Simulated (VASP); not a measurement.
# In2SeS (an interface model) in VASP: single point with PBEsol+D4

Aim: the single point of In2SeS (an interface model) with PBEsol+D4.

Program: VASP 6.6.1. These are calculated values, not measurements. Logs are shortened: lines on timing, memory, paths and dates and some standing lists are left out, and cuts for length are marked.

### Step 1. The cell of the first run

The cell holds layers of an interface, 8 atoms: a = 3.893 Å, b = 3.893 Å, c = 28.760 Å, α = 90.00°, β = 90.00°, γ = 120.00°.

### Step 2. Single point, PBEsol+D4

Input file INCAR:

```
SYSTEM = In2SeS
ALGO     = Normal         ! electronic algorithm
DIPOL    = 0.5 0.5 0.501
EDIFF    = 1E-6           ! SCF threshold, eV
ENCUT    = 400            ! plane-wave cutoff, eV
GGA      = PS             ! functional
GGA_COMPAT= .FALSE.      
IDIPOL   = 3            
ISIF     = 2              ! what is computed and relaxed
ISMEAR   = 0              ! smearing method
IVDW     = 13             ! dispersion correction
LASPH    = .TRUE.         ! aspherical terms in the spheres
LCHARG   = .TRUE.         ! write CHGCAR
LDIPOL   = .TRUE.       
LELF     = .TRUE.         ! ELF
LREAL    = .FALSE.        ! projectors in reciprocal space
LVACPOTAV= .TRUE.       
LVHAR    = .TRUE.       
LWAVE    = .FALSE.        ! write WAVECAR
NBANDS   = 48             ! bands
NELM     = 120            ! most SCF steps
NELMDL   = -8           
PREC     = Accurate       ! precision mode
SIGMA    = 0.04           ! smearing width, eV
```

Input file KPOINTS:

```
k-points
0
G
  12 12 1
  0 0 0
```

Input file POSCAR:

```
In2SeS
1.0
    3.8926126935      0.0000000000      0.0000000000
   -1.9463063468      3.3711014796      0.0000000000
    0.0000000000      0.0000000000     28.7600000000
Se In S
2 4 2
Direct
    0.6666666667      0.3333333333      0.2532182143
    0.6666666667      0.3333333333      0.4419056853
    0.3333333333      0.6666666667      0.2996409427
    0.3333333333      0.6666666667      0.3954523136
    0.3333333333      0.6666666667      0.6070776275
    0.3333333333      0.6666666667      0.7033723279
    0.6666666667      0.3333333333      0.5669782578
    0.6666666667      0.3333333333      0.7434811955
```

Potentials or basis: VASP PAW PBE potentials, release 64 (Se, In_d, S).

The run is started by

```
> cat potpaw_PBE.64/Se/POTCAR potpaw_PBE.64/In_d/POTCAR potpaw_PBE.64/S/POTCAR > POTCAR
> mpirun -np 1 vasp_std > vasp.out
```

OUTCAR:

```text
SYSTEM = In2SeS
   EDIFF = 1E-6
   ENCUT = 400
   GGA = PS
   ISIF = 2
   ISMEAR = 0
   IVDW = 13
   LASPH = .TRUE.
   LREAL = .FALSE.
   NELM = 120
   NELMDL = -8
   PREC = Accurate

 ion  position               nearest neighbor table
   1  0.667  0.333  0.253-   3 2.61   3 2.61   3 2.61
   2  0.667  0.333  0.442-   4 2.61   4 2.61   4 2.61
   3  0.333  0.667  0.300-   1 2.61   1 2.61   1 2.61   4 2.76
   4  0.333  0.667  0.395-   2 2.61   2 2.61   2 2.61   3 2.76
   5  0.333  0.667  0.607-   7 2.53   7 2.53   7 2.53   6 2.77
   6  0.333  0.667  0.703-   8 2.53   8 2.53   8 2.53   5 2.77
   7  0.667  0.333  0.567-   5 2.53   5 2.53   5 2.53
   8  0.667  0.333  0.743-   6 2.53   6 2.53   6 2.53

  LATTYP: Found a hexagonal cell.
 ALAT       =     3.8926126935
 C/A-ratio  =     7.3883538550

  Lattice vectors:

 A1 = (   3.8926126935,   0.0000000000,   0.0000000000)
 A2 = (  -1.9463063468,   3.3711014796,   0.0000000000)
 A3 = (   0.0000000000,   0.0000000000,  28.7600000000)

Analysis of symmetry for initial positions (statically):
=====================================================================
 Subroutine PRICEL returns:
 Original cell was already a primitive cell.

 Routine SETGRP: Setting up the symmetry group for a
 hexagonal supercell.

 Subroutine GETGRP returns: Found  6 space group operations
 (whereof  6 operations were pure point group operations)
 out of a pool of 24 trial point group operations.

The static configuration has the point symmetry C_3v.

Analysis of symmetry for dynamics (positions and initial velocities):
=====================================================================
 Subroutine PRICEL returns:
 Original cell was already a primitive cell.

 Routine SETGRP: Setting up the symmetry group for a
 hexagonal supercell.

 Subroutine GETGRP returns: Found  6 space group operations
 (whereof  6 operations were pure point group operations)
 out of a pool of 24 trial point group operations.

The dynamic configuration has the point symmetry C_3v.

 Subroutine INISYM returns: Found  6 space group operations
 (whereof  6 operations are pure point group operations),
 and found     1 'primitive' translations

----------------------------------------------------------------------------------------

                                     Primitive cell

  volume of cell :     377.4000

  direct lattice vectors                    reciprocal lattice vectors
     3.892612693  0.000000000  0.000000000     0.256896866  0.148319475  0.000000000
    -1.946306347  3.371101480  0.000000000     0.000000000  0.296638949  0.000000000
     0.000000000  0.000000000 28.760000000     0.000000000  0.000000000  0.034770515

  length of vectors
     3.892612693  3.892612693 28.760000000     0.296638949  0.296638949  0.034770515

  position of ions in fractional coordinates (direct lattice)
     0.666666667  0.333333333  0.253218214
     0.666666667  0.333333333  0.441905685
     0.333333333  0.666666667  0.299640943
     0.333333333  0.666666667  0.395452314
     0.333333333  0.666666667  0.607077627
     0.333333333  0.666666667  0.703372328
     0.666666667  0.333333333  0.566978258
     0.666666667  0.333333333  0.743481196

  ion indices of the primitive-cell ions
   primitive index   ion index
                 1           1
                 2           2
                 3           3
                 4           4
                 5           5
                 6           6
                 7           7
                 8           8

----------------------------------------------------------------------------------------

 KPOINTS: k-points

Automatic generation of k-mesh.
 Grid dimensions read from file:
 generate k-points for:   12   12    1

 Generating k-lattice:

  Cartesian coordinates                     Fractional coordinates (reciprocal lattice)
     0.021408072  0.012359956  0.000000000     0.083333333  0.000000000  0.000000000
     0.000000000  0.024719912  0.000000000     0.000000000  0.083333333  0.000000000
     0.000000000  0.000000000  0.034770515     0.000000000  0.000000000  1.000000000

  Length of vectors
     0.024719912  0.024719912  0.034770515

  Shift w.r.t. Gamma in fractional coordinates (k-lattice)
     0.000000000  0.000000000  0.000000000

 Subroutine IBZKPT returns following result:
 ===========================================

 Found     19 irreducible k-points:

 Following reciprocal coordinates:
            Coordinates               Weight
  0.000000  0.000000  0.000000      1.000000
  0.083333  0.000000  0.000000      6.000000
  0.166667  0.000000  0.000000      6.000000
  0.250000  0.000000  0.000000      6.000000
  0.333333  0.000000  0.000000      6.000000
  0.416667  0.000000  0.000000      6.000000
[... 11 lines left out ...]
  0.333333  0.250000  0.000000     12.000000
  0.333333  0.333333  0.000000      2.000000
   k-points           NKPTS =     19   k-points in BZ     NKDIM =     19   number of bands    NBANDS=     48
   number of dos      NEDOS =    301   number of ions     NIONS =      8
   total plane-waves  NPLWV = 150528
   dimension x,y,z NGX =    28 NGY =   28 NGZ =  192
   dimension x,y,z NGXF=    56 NGYF=   56 NGZF=  384
   ions per type =               2   4   2
   NGX,Y,Z   is equivalent  to a cutoff of  11.96, 11.96, 11.10 a.u.
   NGXF,Y,Z  is equivalent  to a cutoff of  23.92, 23.92, 22.20 a.u.
 SYSTEM =  In2SeS
   PREC   = accura    normal or accurate (medium, high low for compatibility)
   ISTART =      0    job   : 0-new  1-cont  2-samecut
   ICHARG =      2    charge: 1-file 2-atom 10-const
   ISPIN  =      1    spin polarized calculation?
   LNONCOLLINEAR =      F non collinear calculations
   LSORBIT =      F    spin-orbit coupling
   LASPH  =      T    aspherical Exc in radial PAW
   ENCUT  =  400.0 eV  29.40 Ry    5.42 a.u.   6.35  6.35 46.90*2*pi/ulx,y,z
   NELM   =    120;   NELMIN=  2; NELMDL= -8     # of ELM steps
   EDIFF  = 0.1E-05   stopping-criterion for ELM
   LREAL  =      F    real-space projection
   EDIFFG = 0.1E-04   stopping-criterion for IOM
   NSW    =      0    number of steps for IOM
   IBRION =     -1    ionic relax: 0-MD 1-quasi-New 2-CG
   NFREE  =      0    steps in history (QN), initial steepest desc. (CG)
   ISIF   =      2    stress and relaxation
   ISYM   =      2    0-nonsym 1-usesym 2-fastsym
   POTIM  = 0.5000    time-step for ionic-motion
   TEBEG  =    0.0;   TEEND  =   0.0 temperature during run
   PSTRESS=    0.0 pullay stress
   NELECT =      76.0000    total number of electrons
   NUPDOWN=      -1.0000    fix difference up-down
   EMIN   =  10.00;   EMAX   =-10.00  energy-range for DOS
   EFERMI =   0.00;   METHOD = LEGACY
   ISMEAR =     0;   SIGMA  =   0.04  broadening in eV -4-tet -1-fermi 0-gaus
   EFERMI_NEDOS =   21; number of points for ismear=-14 and -15
   IALGO  =     38    algorithm
   IMIX   =      4    mixing-type and parameters
     AMIX     =   0.40;   BMIX     =  1.00
     AMIX_MAG =   1.60;   BMIX_MAG =  1.00
  volume/ion in A,a.u.               =      47.18       318.35
  Fermi-wavevector in a.u.,A,eV,Ry     =   0.959575  1.813333 12.528018  0.920783
  Thomas-Fermi vector in A             =   2.088783
   LORBIT       =      0    0 simple, 1 ext, 2 COOP (PROOUT), +10 PAW based schemes
   GGA     = PS    functional components
   LHFCALC =     F    Hartree Fock is set to
   AEXX    =    0.0000 exact exchange contribution
   IVDW    =    13    specifies the selected vdW correction
   LEPSILON=     F    determine dielectric tensor
   LRPA    =     F    only Hartree local field effects (RPA)
 non-spin polarized calculation
 Gauss-broadening in eV      SIGMA  =   0.04
  energy-cutoff  :      400.00
  volume of cell :      377.40
 maximum number of plane-waves:      6903
 NGX is ok and might be reduce to    28
   NGX = 13   NGY = 13   NGZ = 93

 dipolmoment           0.000000      0.000000      0.000028 electrons x Angstroem

 number of electron      76.0000035 magnetization

 dipolmoment           0.000000      0.000000     -0.001434 electrons x Angstroem

 Free energy of the ion-electron system (eV)
  ---------------------------------------------------
  ext. energy  EPLUGINS =         0.00000000
  ---------------------------------------------------
  free energy    TOTEN  =       -32.28864837 eV

  energy without entropy =      -32.28864837  energy(sigma->0) =      -32.28864837

 E-fermi :  -0.0735     XC(G=0):  -5.7068

 val. band max:       -0.2669994952   @ k =   0.0833   0.0833   0.0000
 cond. band min:       1.0187778462   @ k =   0.0000   0.0000   0.0000
 fundamental gap:      1.2857773414
 Fermi energy:        -0.0735394137

 k-point     1 :       0.0000    0.0000    0.0000
  band No.  band energies     occupation
      1     -14.6193      2.00000
      2     -14.4007      2.00000
      3     -14.4007      2.00000
      4     -14.3162      2.00000
      5     -14.3162      2.00000
      6     -14.2860      2.00000
[... 40 lines left out ...]
     47       5.2744      0.00000
     48       5.4464      0.00000

 k-point     2 :       0.0833    0.0000    0.0000
  band No.  band energies     occupation
      1     -14.6210      2.00000
      2     -14.4284      2.00000
      3     -14.3980      2.00000
      4     -14.3661      2.00000
      5     -14.3095      2.00000
      6     -14.2858      2.00000
[... 40 lines left out ...]
     47       5.3429      0.00000
     48       5.5078      0.00000

 k-point     3 :       0.1667    0.0000    0.0000
  band No.  band energies     occupation
      1     -14.6346      2.00000
      2     -14.4827      2.00000
      3     -14.4585      2.00000
      4     -14.3922      2.00000
      5     -14.2942      2.00000
      6     -14.2924      2.00000
[... 40 lines left out ...]
     47       5.1774      0.00000
     48       5.2980      0.00000

 k-point     4 :       0.2500    0.0000    0.0000
  band No.  band energies     occupation
      1     -14.6767      2.00000
      2     -14.5511      2.00000
      3     -14.5123      2.00000
      4     -14.3878      2.00000
      5     -14.3427      2.00000
      6     -14.3026      2.00000
[... 703 lines left out ...]
     47       5.3412      0.00000
     48       5.9036      0.00000

 k-point    18 :       0.3333    0.2500    0.0000
  band No.  band energies     occupation
      1     -14.7800      2.00000
      2     -14.6874      2.00000
      3     -14.5122      2.00000
      4     -14.4618      2.00000
      5     -14.4131      2.00000
      6     -14.3552      2.00000
[... 40 lines left out ...]
     47       5.5193      0.00000
     48       6.0720      0.00000

 k-point    19 :       0.3333    0.3333    0.0000
  band No.  band energies     occupation
      1     -14.7823      2.00000
      2     -14.6916      2.00000
      3     -14.5113      2.00000
      4     -14.4645      2.00000
      5     -14.4175      2.00000
      6     -14.3596      2.00000
[... 40 lines left out ...]
     47       5.8745      0.00000
     48       6.3902      0.00000

------------------------ aborting loop because EDIFF is reached ----------------------------------------

  DFT-D4 for vdW energy calculation

  Edisp (eV):   -1.22856

  FORCE on cell =-STRESS in cart. coord.  units (eV):
  Direction    XX          YY          ZZ          XY          YZ          ZX
  --------------------------------------------------------------------------------------
  -------------------------------------------------------------------------------------
  Total      -0.11507    -0.11507    -0.01494     0.00000     0.00000    -0.00000
  in kB      -0.48850    -0.48850    -0.06344     0.00000     0.00000    -0.00000
  external pressure =       -0.35 kB  Pullay stress =        0.00 kB

 VOLUME and BASIS-vectors are now :
 -----------------------------------------------------------------------------
  energy-cutoff  :      400.00
  volume of cell :      377.40
      direct lattice vectors                 reciprocal lattice vectors
     3.892612693  0.000000000  0.000000000     0.256896866  0.148319475  0.000000000
    -1.946306347  3.371101480  0.000000000     0.000000000  0.296638949  0.000000000
     0.000000000  0.000000000 28.760000000     0.000000000  0.000000000  0.034770515

 POSITION                                       TOTAL-FORCE (eV/Angst)
 -----------------------------------------------------------------------------------
      1.94631      1.12370      7.28256         0.000000     -0.000000     -0.019985
      1.94631      1.12370     12.70921         0.000000      0.000000      0.018419
     -0.00000      2.24740      8.61767         0.000000     -0.000000      0.017556
     -0.00000      2.24740     11.37321         0.000000      0.000000     -0.018441
     -0.00000      2.24740     17.45955         0.000000     -0.000000      0.009865
     -0.00000      2.24740     20.22899        -0.000000     -0.000000     -0.010341
      1.94631      1.12370     16.30629        -0.000000     -0.000000     -0.006066
      1.94631      1.12370     21.38252        -0.000000      0.000000      0.008992
 -----------------------------------------------------------------------------------
    total drift:                                0.000000     -0.000000     -0.001646

  FREE ENERGIE OF THE ION-ELECTRON SYSTEM (eV)
  ---------------------------------------------------
  free  energy   TOTEN  =       -33.5172090978 eV

  energy  without entropy=      -33.5172090978  energy(sigma->0) =      -33.51720910

 vacuum level on the upper side and lower side of the slab         5.669         5.689
```

It took 8.1 min on 1 thread of Oxide Virtual Turin-like, shared host; peak memory 0.46 GiB.

What came out:

| Property | Result |
| --- | --- |
| Free energy | -33.5172 eV |
| Largest force | 0.020 eV/Å |
| Band gap on the k mesh | 1.29 eV (least direct gap 1.35 eV) |
| Dispersion energy per atom | -0.154 eV |

Forces in eV/Å, atoms in the order of the input:
```
Se   0.000  0.000 -0.020
Se   0.000  0.000  0.018
In   0.000  0.000  0.018
In   0.000  0.000 -0.018
In   0.000  0.000  0.010
In   0.000  0.000 -0.010
S    0.000  0.000 -0.006
S    0.000  0.000  0.009
```

Levels at points of the mesh, in eV from the valence-band top:
| k point | band 34 | band 35 | band 36 | band 37 | band 38 | band 39 | band 40 | band 41 | band 42 | band 43 |
| --- | --- | --- | --- | --- | --- | --- | --- | --- | --- | --- |
| (0.00, 0.00, 0.00) | -0.28 | -0.28 | -0.20 | -0.20 | -0.07 | 1.29 | 2.00 | 2.63 | 3.13 | 5.00 |
| (0.50, 0.00, 0.00) | -1.64 | -1.46 | -1.29 | -1.27 | -1.05 | 1.89 | 2.21 | 2.30 | 2.48 | 3.89 |

Caveat: the PAW data sets were made with another functional, which shifts forces and pressure a little; spin-orbit coupling is left out, which moves the levels of the heavy elements.
